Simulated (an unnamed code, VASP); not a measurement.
## Zr in VASP and in the unnamed code

```
Zr
1.0
     0.00000    2.94408    2.94408
     2.94408    0.00000    2.94408
     2.94408    2.94408    0.00000
Zr
2
Direct
  0.12500 0.12500 0.12500
  0.87500 0.87500 0.87500
```

Alike in both runs: task single point; functional LDA; k mesh 10 × 10 × 10; occupations fermi-dirac, width 0.1 eV; no spin polarisation.

|  | VASP | unnamed code |
| --- | --- | --- |
| version | VASP 6.6.1 | unnamed code |
| potentials or method | VASP PAW LDA potentials, release 64 (Zr_sv), cutoff 520 eV | plane waves (420 eV) with PAW, scalar-relativistic |
| valence electrons in the cell | 24 | 24 |

The unnamed code gave:

```
pressure (GPa) : 4.0
```

Problem. Estimate VASP's values.

Solution. Pressure (GPa): 4.1.

LDA's correlation is that of Perdew and Zunger in VASP and of Perdew and Wang (1992) in the unnamed code.
